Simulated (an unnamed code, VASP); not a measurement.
SnO2 in VASP and in the unnamed code

```
Sn O
1.0
     4.73800    0.00000    0.00000
     0.00000    4.73800    0.00000
     0.00000    0.00000    3.18650
Sn O
2 4
Direct
  0.50000 0.50000 0.50000
  0.00000 0.00000 0.00000
  0.80710 0.19290 0.50000
  0.69290 0.69290 0.00000
  0.19290 0.80710 0.50000
  0.30710 0.30710 0.00000
```

Alike in both runs: functional PBE0; k mesh 4 × 4 × 6; no spin polarisation.

```csv
,VASP,unnamed code
version,VASP 6.6.1,unnamed code
potentials or method,"VASP PAW PBE potentials, release 64 (Sn_d, O)",unnamed-code PAW
plane-wave cutoff (eV),520,420
occupations,"gaussian, width 0.01 eV",fixed
valence electrons in the cell,52,52
task,single point,band structure
```

VASP gave:

```
gap on the k mesh at the Fermi level (eV)                     : 3.77
least direct gap on the mesh (eV)                             : 3.77
pressure (GPa)                                                : 2.5
traceless stress, the component that is largest in VASP (GPa) : 0.33
rms of the force components (eV/Å)                            : 0.095
```

What did the unnamed code give for the same quantities?

gap on the k mesh at the Fermi level (eV): 3.76; least direct gap on the mesh (eV): 3.76; pressure (GPa): 1.8; traceless stress, the component that is largest in VASP (GPa): 0.07; rms of the force components (eV/Å): 0.084.

Atom by atom the forces differ by 0.011 eV/Å (rms over components).

Cost of the runs:

|  | VASP | unnamed code |
| --- | --- | --- |
| wall time | not given | 31 s |
| run on | 4 cores (one MPI rank each) | 2 threads |
| processor | Intel Xeon Platinum 8559C (Emerald Rapids) | AMD EPYC 7R13 (Zen 3) |
| GPUs | none | 1 NVIDIA H100 GPU |
| launch command | `mpirun -np 4 vasp_std > vasp.out` | not recorded |

Each time is that of a single run on a host shared with other jobs, which can slow it. A time includes anything else that the run computed. The unnamed code was a development build. These times show the scale of the cost.
